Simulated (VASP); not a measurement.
Crystal: SiTe.

```
Si Te
1.0
     3.71434    0.00000    0.00000
    -1.85717    3.21671    0.00000
     0.00000    0.00000    4.97637
Si Te
1 1
Direct
  0.00000 0.00000 0.50000
  0.00000 0.00000 0.00000
```

Base run:

- Program: VASP 6.6.1
- Functional: PBE
- Potentials or basis: VASP PAW PBE potentials, release 64 (Si, Te)
- Cutoff: 500 eV
- k mesh: 8 × 8 × 6
- Occupations: gaussian, width 0.012 eV
- Spin: no spin polarisation

Its results: band gap on the k mesh zero (bands 5 and 6 overlap by 1.69 eV); pressure 0.6 GPa.

**Question.** The run is repeated on the same cell with these changes: functional from PBE to BLYP; occupations from gaussian, width 0.012 eV to fermi-dirac, width 0.05 eV. What comes out?

**Answer.** Band gap on the k mesh zero (bands 5 and 6 overlap by 1.62 eV); pressure 5.3 GPa.

Caveats: spin-orbit coupling is left out, which moves the levels of the heavy elements; this functional lacks dispersion, which binds layers or chains, so the pressure and a relaxed spacing across them are unreliable; the stress differs along the axes, from -2 to 7 GPa (at least some runs); the stress differs along the axes, from 2 to 13 GPa (at least some runs); the PAW data sets were made with another functional, which shifts forces and pressure a little (at least some runs).

Wall-clock times with 2 atoms in the input: PBE single point, 11 s on one MPI rank of Intel Xeon 8481C; BLYP single point, 33 s on one MPI rank of Intel Xeon (Emerald Rapids). Launch command: `mpirun -np 1 vasp_std > vasp.out`. Each time covers all that its run computed. The hosts were shared with other jobs.
